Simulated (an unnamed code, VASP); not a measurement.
Two plane-wave programs on Sc3Al11

```
Al Sc
1.0
     4.08554    0.00000    0.00000
     0.00000    4.08554    0.00000
     0.00000    0.00000   27.25661
Al Sc
11 3
Cartesian
  0.0000 2.0428 7.5000
  2.0428 0.0000 7.5000
  2.0428 2.0428 9.5428
  0.0000 2.0428 11.5855
  2.0428 0.0000 11.5855
  2.0428 2.0428 13.6283
  0.0000 2.0428 15.6711
  2.0428 0.0000 15.6711
  2.0428 2.0428 17.7138
  0.0000 2.0428 19.7566
  2.0428 0.0000 19.7566
  0.0000 0.0000 9.5428
  0.0000 0.0000 13.6283
  0.0000 0.0000 17.7138
```

Alike in both runs: task single point; functional r2SCAN; k mesh 9 × 9 × 1; occupations gaussian, width 0.1 eV; no spin polarisation.

|  | VASP | unnamed code |
| --- | --- | --- |
| version | VASP 6.6.1 | unnamed code |
| potentials or method | VASP PAW PBE potentials, release 64 (Al, Sc_sv) | scalar-relativistic, plane waves, PAW |
| plane-wave cutoff (eV) | 520 | 500 |
| valence electrons in the cell | 66 | 66 |

```tsv
	VASP	unnamed code	unnamed code less VASP
gap on the k mesh at the Fermi level (eV)	none	none	-
rms of the force components (eV/Å)	0.080	0.079	-0.0005
work function, face that differs most (eV)	4.41	4.40	-0.007
```

VASP's potentials were made for PBE, not for r2SCAN. A gap of «none» marks a metal or a gap that the smearing closes. The unnamed code's warnings: xc potential rough in thin density.

Cost of the runs:

- unnamed code: 138 s of wall time on 1 thread of an Intel Xeon at 2.7 GHz, started by `dft run input.yaml --threads 1 --pin off --max-ram 2560MiB --backend cpu --events-out ev --progress --plain --runs-dir out`.

Each time is that of a single run on a shared host, so it is rough. A time includes anything else that the run computed. The unnamed code was a development build. These times show the scale of the cost.
